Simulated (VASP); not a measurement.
Write the native input for VASP 6.6.1 that does the following.

| Quantity | Value |
| --- | --- |
| Task | single point |
| Functional | r2SCAN |
| Potentials or basis | VASP PAW PBE potentials, release 64 (C, Si) |
| Cutoff | 580 eV |
| k mesh | 9 × 9 × 1 |
| Occupations | gaussian, width 0.02 eV |
| Spin | no spin polarisation |
| Dipole correction | yes |
| Further INCAR settings | ALGO = Normal; EDIFF = 1e-06; NBANDS = 11 |

SiC, a slab with vacuum:

```
CELL_PARAMETERS angstrom
3.16200 0.00000 0.00000
-1.58100 2.73837 0.00000
0.00000 0.00000 28.00000
ATOMIC_POSITIONS crystal
C 0.33333 0.66667 0.50766
Si 0.66667 0.33333 0.49234
```

One way to write it, as run:

POSCAR

```
SiC
1.0
    3.1620000000      0.0000000000      0.0000000000
   -1.5810000000      2.7383723268      0.0000000000
    0.0000000000      0.0000000000     28.0000000000
C Si
1 1
Direct
    0.3333333333      0.6666666667      0.5076607143
    0.6666666667      0.3333333333      0.4923392857
```

INCAR.step1

```
SYSTEM = SiC
ALGO = Normal
DIPOL = 0.5 0.5 0.500
EDIFF = 1E-5
ENCUT = 580
GGA = PE
GGA_COMPAT = .False.
IDIPOL = 3
ISMEAR = 0
LASPH = .True.
LCHARG = .False.
LDIPOL = .True.
LREAL = .False.
LWAVE = .True.
NBANDS = 11
NELM = 120
NELMDL = -8
PREC = Accurate
SIGMA = 0.02
```

INCAR.step2

```
SYSTEM = SiC
ALGO = Normal
DIPOL = 0.5 0.5 0.500
EDIFF = 1E-6
ENCUT = 580
GGA_COMPAT = .False.
IDIPOL = 3
ISIF = 2
ISMEAR = 0
ISTART = 1
LASPH = .True.
LCHARG = .False.
LDIPOL = .True.
LMIXTAU = .True.
LREAL = .False.
LWAVE = .False.
METAGGA = R2SCAN
NBANDS = 11
NELM = 120
PREC = Accurate
SIGMA = 0.02
```

KPOINTS

```
k-points
0
Gamma
  9 9 1
  0 0 0
```

Potentials or basis: VASP PAW PBE potentials, release 64 (C, Si).

Run with:

```sh
$ cat potpaw_PBE.64/C/POTCAR potpaw_PBE.64/Si/POTCAR > POTCAR
$ cp INCAR.step1 INCAR
$ mpirun -np 1 vasp_std > vasp.out
$ cp INCAR.step2 INCAR
$ mpirun -np 1 vasp_std > vasp.out
```

Results of the run:

```json
{"Largest force": "2.750 eV/Å", "Band gap on the k mesh": "1.77 eV"}
```

Caveat: the PAW data sets were made with another functional, which shifts forces and pressure a little.

Wall time 2.7 min on 1 thread of Intel(R) Xeon(R) 6975P-C (Granite Rapids), with other jobs on the host, peak memory 0.45 GiB.
